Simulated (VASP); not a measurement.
Input of a VASP 6.6.1 run:

Contents of INCAR:

```
SYSTEM = Sc6CoIrC8
ALGO = Normal ; EDIFF = 1E-6
ENCUT = 520 ; GGA = PE
ISIF = 2 ; ISMEAR = -1
ISPIN = 2 ; LASPH = .True.
LCHARG = .False. ; LDAU = .True.
LDAUJ = 0 0 0.44 0 ; LDAUL = -1 -1 2 -1
LDAUPRINT = 1 ; LDAUTYPE = 1
LDAUU = 0 0 7.73 0 ; LMAXMIX = 4
LORBIT = 11 ; LREAL = Auto
LWAVE = .False. ; MAGMOM = 0 0 0 0 0 0 0 0 0 0 0 0 0 0 3 1
NBANDS = 76 ; NELECT = 115.0
NELM = 150 ; PREC = Accurate
SIGMA = 0.1
```

KPOINTS

```
Automatic mesh
0
Gamma
  4 3 4
  0.5 0 0.5
```

File POSCAR:

```
Sc6CoIrC8
1.0
    5.4706070000      0.0030310000      0.0160310000
    2.7319900000     -6.1638990000      0.0004810000
    1.4326360000     -0.0058450000     -5.2766000000
C Sc Co Ir
8 6 1 1
Direct
    0.2875820000      0.2650650000      0.9192200000
    0.4487930000      0.2615230000      0.0889390000
    0.7102310000      0.7406830000      0.0860720000
    0.5488790000      0.7376240000      0.9149770000
    0.0420790000      0.7493260000      0.4029110000
    0.2129380000      0.7496180000      0.5784690000
    0.9594130000      0.2541270000      0.5758820000
    0.7850990000      0.2605590000      0.4243580000
    0.1881440000      0.6224090000      0.9929680000
    0.8064420000      0.3783400000      0.0012590000
    0.3023160000      0.3858920000      0.4940700000
    0.6976520000      0.6095560000      0.5123290000
    0.7579220000      0.0063980000      0.7612010000
    0.2268310000      0.0073050000      0.2377880000
    0.2612380000      0.0044340000      0.7294690000
    0.7285900000      0.0020940000      0.2645380000
```

Potentials or basis: VASP PAW PBE potentials, release 64 (C, Sc_sv, Co, Ir).

Launch:

```console
$ cat potpaw_PBE.64/C/POTCAR potpaw_PBE.64/Sc_sv/POTCAR potpaw_PBE.64/Co/POTCAR potpaw_PBE.64/Ir/POTCAR > POTCAR
$ mpirun -np 1 vasp_std > vasp.out
```

Q: Estimate the net moment.

A: 1.39 μB per cell.

Q: Predict the site moments.

A: C -0.03, +0.00, -0.04 (each value once); Sc -0.01, -0.02, -0.03 (each value once); Co +1.81; Ir -0.04 μB.

Q: Estimate the largest force.

A: 2.520 eV/Å.

Eigenvalues of the final occupation matrices:
```
     site  spin  trace               eigenvalues
site 15 d     1   4.64  0.91 0.92 0.92 0.93 0.96
site 15 d     2   2.86  0.04 0.13 0.87 0.89 0.92
```

Caveat: the cell carries a net charge on a neutralising background, which shifts energy and pressure; the cell is charged against a uniform background, so pressure and absolute levels hang on convention; spin-orbit coupling is left out, which moves the levels of the heavy elements; the U is typed as a test and isn't derived for this compound. The state reached can hang on the start; a lower one may exist.

Timing: the PBE+U single point behind this (16 atoms in its input) took 31 min on one MPI rank of AMD EPYC 9R45 (Zen 5). The host was shared with other jobs, which can slow a run.
